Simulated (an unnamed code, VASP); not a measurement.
## One calculation of Re, two programs

INCAR

```
SYSTEM = Re
PREC = Accurate
ENCUT = 520
EDIFF = 1E-6
ISMEAR = -1
SIGMA = 0.05
LREAL = .FALSE.
LASPH = .TRUE.
NELM = 100
ALGO = Normal
ISIF = 2
LWAVE = .FALSE.
LCHARG = .FALSE.
GGA = PS
NBANDS = 18
```

Contents of KPOINTS:

```
Automatic mesh
0
G
  15 15 15
  0 0 0
```

POSCAR

```
Re
1.0
    1.3839231524      0.7990084046      6.5646359267
   -1.3839231524      0.7990084046      6.5646359267
    0.0000000000     -1.5980168092      6.5646359267
Re
3
Direct
    0.0000000000      0.0000000000      0.0000000000
    0.2221738800      0.2221738800      0.2221738800
    0.7778261200      0.7778261200      0.7778261200
```

Input for the unnamed code:

```yaml
crystal:
  lattice:
    - [1.3839231524, 0.7990084046, 6.5646359267]
    - [-1.3839231524, 0.7990084046, 6.5646359267]
    - [0.0, -1.5980168092, 6.5646359267]
  atoms:
    - { symbol: Re, position: [0.0, 0.0, 0.0] }
    - { symbol: Re, position: [0.22217388, 0.22217388, 0.22217388] }
    - { symbol: Re, position: [0.77782612, 0.77782612, 0.77782612] }
kpoints:
  mp_grid: { grid: [15, 15, 15] }
  band_path:
    path:
      - [0.0, 0.0, 0.0]
      - [0.5, 0.5, 0.5]
      - [0.8234571272, 0.1765428728, 0.5]
      - [0.5, -0.1765428728, 0.1765428728]
      - [0.5, 0.0, 0.0]
      - [0.0, 0.0, 0.0]
      - [0.3382714364, -0.3382714364, 0.0]
      - [0.6617285636, 0.0, 0.3382714364]
      - [0.5, 0.0, 0.5]
    npoints: 5
scf:
  occupations: { method: fermi_dirac, width: 0.05 }
hamiltonian:
  xc: pbesol
  pseudopotentials: { kind: all_electron, lapw: { basis_error: 0.0005 } }
output:
  forces: true
  stress: true
  eigenvalues: true
```

Change from the starting cell: zz strain of -2 %.

Alike in both runs: task single point; functional PBEsol; k mesh 15 × 15 × 15; occupations fermi-dirac, width 0.05 eV; no spin polarisation.

|  | VASP | unnamed code |
| --- | --- | --- |
| version | VASP 6.6.1 | unnamed code |
| potentials or method | VASP PAW PBE potentials, release 64 (Re), cutoff 520 eV | all-electron LAPW, scalar-relativistic |

VASP gave:

- pressure (GPa): 1.4
- traceless stress, the component that is largest in VASP (GPa): 5.63
- rms of the force components (eV/Å): 0.009

Task: What did the unnamed code give for the same quantities?

Result: Pressure (GPa): 1.4; traceless stress, the component that is largest in VASP (GPa): 5.73; rms of the force components (eV/Å): 0.011.

VASP's potentials were made for PBE, not for PBEsol. Atom by atom the forces differ by 0.001 eV/Å (rms over components). The unnamed code ran all-electron here, and VASP with PAW potentials.

Neither program's run includes spin-orbit coupling.

Time and hardware:

- unnamed code: 11 min of wall time on 1 thread of an Arm Neoverse V1, started by `dft run input.yaml --threads 1 --pin off --max-ram 6144MiB --backend cpu --events-out ev --progress --plain --runs-dir out`.

Each time is that of a single run on a host shared with other jobs, which can slow it. A time includes anything else that the run computed. The unnamed code was a development build.
